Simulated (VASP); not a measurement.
A run of VASP 6.6.1 is set up as follows.

File INCAR:

```
SYSTEM = PaTe
ALGO = Normal
EDIFF = 1E-6
ENCUT = 520
GGA = PE
ISIF = 2
ISMEAR = 0
ISPIN = 2
LASPH = .True.
LCHARG = .True.
LDAU = .True.
LDAUJ = 0 0
LDAUL = 3 -1
LDAUPRINT = 1
LDAUTYPE = 2
LDAUU = 3 0
LELF = .True.
LMAXMIX = 6
LORBIT = 11
LREAL = .False.
LVHAR = .True.
LWAVE = .False.
MAGMOM = 1.78 -0.04
NBANDS = 20
NELM = 150
PREC = Accurate
SIGMA = 0.05
```

File KPOINTS:

```
k-points
0
Gamma
  8 8 8
  0 0 0
```

POSCAR

```
PaTe
1.0
    2.1567809185      1.2452180440      3.9638328954
   -2.1567809185      1.2452180440      3.9638328954
    0.0000000000     -2.4904360877      3.9638328955
Pa Te
1 1
Direct
    0.5000000000      0.5000000000      0.5000000000
    0.0000000000      0.0000000000      0.0000000000
```

Potentials or basis: VASP PAW PBE potentials, release 64 (Pa, Te).

The run is started by

```sh
$ cat potpaw_PBE.64/Pa/POTCAR potpaw_PBE.64/Te/POTCAR > POTCAR
$ mpirun -np 1 vasp_std > vasp.out
```

Problem. What does it give for the pressure?

Solution. -1.2 GPa.

Problem. Predict the site moments.

Solution. Pa +1.61; Te -0.05 μB.

Problem. What does it give for the net moment?

Solution. 1.73 μB per cell.

Eigenvalues of the final occupation matrices:
```
    site  spin  trace                         eigenvalues
site 1 f     1   1.57  0.01 0.01 0.01 0.01 0.02 0.75 0.75
site 1 f     2   0.08  0.01 0.01 0.01 0.01 0.02 0.02 0.02
```

Caveat: spin-orbit coupling is left out, which moves the levels of the heavy elements; the U is typed as a test and isn't derived for this compound.

Time and hardware: the PBE+U single point behind this (2 atoms in its input) took 5 min on one MPI rank of Intel Xeon Platinum 8488C (Sapphire Rapids). The host was shared, so the time is rough.
